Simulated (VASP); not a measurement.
# C (Im-3m) in VASP: notebook, part 2 of 2

VASP 6.6.1. The steps go on from the part before.

**3. Single point, PBE**

Input file INCAR:

```
PREC = Accurate ; ENCUT = 600
EDIFF = 1E-6 ; ISMEAR = 0
SIGMA = 0.05 ; LREAL = F
LASPH = T ; NELM = 120
ALGO = Normal ; ISIF = 2
LWAVE = F ; LCHARG = F
GGA = PE ; NBANDS = 8
GGA_COMPAT = F
```

Input file KPOINTS:

```
regular mesh
0
Gamma
  16 16 16
```

Input file POSCAR:

```
C
1.0
   -1.1840705551      1.1840705551      1.1840705551
    1.1840705551     -1.1840705551      1.1840705551
    1.1840705551      1.1840705551     -1.1840705551
C
1
Direct
    0.0000000000      0.0000000000      0.0000000000
```

Potentials or basis: VASP PAW PBE potentials, release 64 (C).

Launch:

```bash
> cat potpaw_PBE.64/C/POTCAR > POTCAR
> mpirun -np 1 vasp_std > vasp.out
```

OUTCAR:

```text
PREC = Accurate
   ENCUT = 600
   EDIFF = 1E-6
   ISMEAR = 0
   LREAL = F
   LASPH = T
   NELM = 120
   ISIF = 2
   GGA = PE

 ion  position               nearest neighbor table
   1  0.000  0.000  0.000-

  LATTYP: Found a body centered cubic cell.
 ALAT       =     2.3681411102

  Lattice vectors:

 A1 = (  -1.1840705551,   1.1840705551,   1.1840705551)
 A2 = (   1.1840705551,  -1.1840705551,   1.1840705551)
 A3 = (   1.1840705551,   1.1840705551,  -1.1840705551)

[... 433 lines left out ...]
  band No.  band energies     occupation
      1      -4.6932      2.00000
      2       7.7140      2.00000
      3      10.3049      0.00000
      4      15.3219      0.00000
      5      32.8966      0.00000
      6      33.6423      0.00000
      7      42.0266      0.00000
      8      45.1212      0.00000

 [... further k-points ...]
[... 5 lines left out ...]
  --------------------------------------------------------------------------------------
  -------------------------------------------------------------------------------------
  Total       -0.0071255     -0.0071255     -0.0071255      0.0000000      0.0000000      0.0000000
  in kB       -1.7192195     -1.7192195     -1.7192195      0.0000000      0.0000000      0.0000000
  external PRESSURE =      -1.7192195 kB  Pullay stress =       0.0000000 kB

 VOLUME and BASIS-vectors are now :
 -----------------------------------------------------------------------------
  energy-cutoff  :      600.00
  volume of cell :        6.64
      direct lattice vectors                 reciprocal lattice vectors
    -1.184070555  1.184070555  1.184070555     0.000000000  0.422272134  0.422272134
     1.184070555 -1.184070555  1.184070555     0.422272134  0.000000000  0.422272134
     1.184070555  1.184070555 -1.184070555     0.422272134  0.422272134  0.000000000

 POSITION                                       TOTAL-FORCE (eV/Angst)
 -----------------------------------------------------------------------------------
      0.00000      0.00000      0.00000        -0.000000     -0.000000      0.000000
 -----------------------------------------------------------------------------------
    total drift:                                0.000000      0.000000      0.000000

  FREE ENERGIE OF THE ION-ELECTRON SYSTEM (eV)
  ---------------------------------------------------
  free  energy   TOTEN  =        -4.8670799834 eV

  energy  without entropy=       -4.8665040767  energy(sigma->0) =       -4.86679203
```

Wall time 4.7 s (1 thread of AMD EPYC 7R43 (Zen 3), shared host); peak memory 0.08 GiB.

Results:

| Quantity | Value |
| --- | --- |
| Free energy | -4.8671 eV |
| Pressure | -0.2 GPa |
| Band gap on the k mesh | zero (band 2 reaches 17.71 eV, above the bottom of band 3 at 3.66 eV) |

**4. Single point, PBE**

Input file INCAR:

```
ALGO = Normal
EDIFF = 1E-6
ENCUT = 600
GGA = PE
GGA_COMPAT = F
ISIF = 2
ISMEAR = -1
LASPH = T
LCHARG = T
LELF = T
LREAL = F
LVHAR = T
LWAVE = F
NBANDS = 8
NELM = 120
PREC = Accurate
SIGMA = 0.01
```

Input file KPOINTS:

```
k-points
0
Gamma
  16 16 16
```

POSCAR is that of step 3.

Launch:

```bash
> cat potpaw_PBE.64/C/POTCAR > POTCAR
> mpirun -np 1 vasp_std > vasp.out
```

It took 4.9 s on 1 thread of AMD EPYC 7R43 (Zen 3), shared host; peak memory 0.08 GiB.

The run converged. Its results:

| Quantity | Value |
| --- | --- |
| Free energy | -4.8669 eV |
| Pressure | -0.3 GPa |
| Band gap on the k mesh | zero (band 2 reaches 17.71 eV, above the bottom of band 3 at 3.66 eV) |

Levels at points of the mesh, in eV from the Fermi level:
| k point | band 1 | band 2 | band 3 | band 4 | band 5 |
| --- | --- | --- | --- | --- | --- |
| (0.00, 0.00, 0.00) | -19.69 | 9.13 | 9.13 | 9.13 | 33.34 |
| (0.50, 0.00, 0.00) | -8.89 | -8.60 | 4.46 | 7.72 | 21.77 |
| (0.50, 0.50, 0.50) | -1.56 | -1.56 | -1.56 | 0.66 | 12.00 |

**5. Single point, PBE**

Input file INCAR:

```
PREC = Accurate
ENCUT = 600
EDIFF = 1E-6
ISMEAR = -5
SIGMA = 0.1
LREAL = F
LASPH = T
NELM = 120
ALGO = Normal
ISIF = 2
LWAVE = F
LCHARG = T
GGA = PE
LELF = T
LVHAR = T
NBANDS = 8
GGA_COMPAT = F
```

Input file KPOINTS:

```
regular mesh
0
Gamma
  16 16 16
```

POSCAR is that of step 4.

Launch:

```bash
> cat potpaw_PBE.64/C/POTCAR > POTCAR
> mpirun -np 1 vasp_std > vasp.out
```

Wall time 6.8 s (1 thread of AMD EPYC 7R43 (Zen 3), shared host); peak memory 0.09 GiB.

The run converged. Its results:

```yaml
Free_energy: -4.8736 eV
Pressure: 2.0 GPa
Band_gap_on_the_k_mesh: zero (band 2 reaches 17.71 eV, above the bottom of band 3 at 3.67 eV)
```

Levels at points of the mesh, in eV from the Fermi level:
| k point | band 1 | band 2 | band 3 | band 4 | band 5 | band 6 | band 7 |
| --- | --- | --- | --- | --- | --- | --- | --- |
| (0.00, 0.00, 0.00) | -19.67 | 9.15 | 9.15 | 9.15 | 33.35 | 33.35 | 33.35 |
| (0.50, 0.00, 0.00) | -8.88 | -8.58 | 4.48 | 7.74 | 21.78 | 22.89 | 35.36 |
| (0.50, 0.50, 0.50) | -1.54 | -1.54 | -1.54 | 0.67 | 12.01 | 12.01 | 43.74 |

Caveat: tetrahedron occupations give inexact forces and stress in metals.

**6. Overview**

```csv
smearing,gap on the mesh (eV),pressure (GPa)
methfessel-paxton 0.15 eV,none,-0.1
gaussian 0.05 eV,none,-0.2
fermi-dirac 0.01 eV,none,-0.3
tetrahedron,none,2.0
```

Alike in all rows: task single point; level PBE; potentials or basis VASP PAW PBE potentials, release 64 (C); no spin polarisation; cell as given; k mesh 16 × 16 × 16; cutoff (eV) 600.

Every run on the cell as given and a fine mesh finds a metal.

Caveats: tetrahedron occupations give inexact forces and stress in metals (some runs).

Absolute energies hang on the potentials; compare differences alone.
